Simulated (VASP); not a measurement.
Here is a VASP 6.6.1 calculation.

The input INCAR:

```
SYSTEM = Dy3Br
PREC = Accurate
ENCUT = 500
EDIFF = 1E-7
ISMEAR = 0
SIGMA = 0.1
LREAL = .FALSE.
LASPH = .TRUE.
NELM = 200
ALGO = Normal
ISIF = 3
LWAVE = .FALSE.
LCHARG = .FALSE.
GGA = PE
IBRION = 2
NSW = 100
EDIFFG = -0.01
GGA_COMPAT = .FALSE.
NELMIN = 4
LMAXMIX = 6
```

Contents of KPOINTS:

```
Automatic mesh
0
G
  10 10 10
  0 0 0
```

The input POSCAR:

```
Dy3Br
1.0
    4.9176200900      0.0000000000      0.0000000000
    0.0000000000      4.9176200900      0.0000000000
    0.0000000000      0.0000000000      4.7821894793
Dy Br
3 1
Direct
    0.5000000000      0.5000000000      0.0000000000
    0.5000000000      0.0000000000      0.5000000000
    0.0000000000      0.5000000000      0.5000000000
    0.0000000000      0.0000000000      0.0000000000
```

Potentials or basis: VASP PAW PBE potentials, release 64 (Dy_3, Br), 4f in core.

The run is started by

```console
$ cat potpaw_PBE.64/Dy_3/POTCAR potpaw_PBE.64/Br/POTCAR > POTCAR
$ mpirun -np 1 vasp_std > vasp.out
```

**Question.** What does it give for the band gap on the k mesh?

**Answer.** Zero (bands 17 and 18 overlap by 1.36 eV).

**Question.** What does it give for the space group after relaxing (to 0.1 Å)?

**Answer.** P4/mmm (No. 123).

The path:
```csv
step,energy change (eV),largest force (eV/Å),pressure (GPa),volume (Å³)
1,0.0000,0.0000,0.24,115.65
2,-0.0006,0.0000,0.03,116.39
```

Caveat: spin-orbit coupling is left out, which moves the levels of the heavy elements; the 4f electrons are frozen in the core, so they carry no moment and show no levels; the run has no spin polarisation. Spin polarisation is off, so any magnetic state and its effect on volume and gap are missing.

Timing: the PBE cell relaxation behind this (4 atoms in its input) took 6.9 min on one MPI rank of Intel Xeon Platinum 8488C (Sapphire Rapids). The host was shared, so the time is rough.
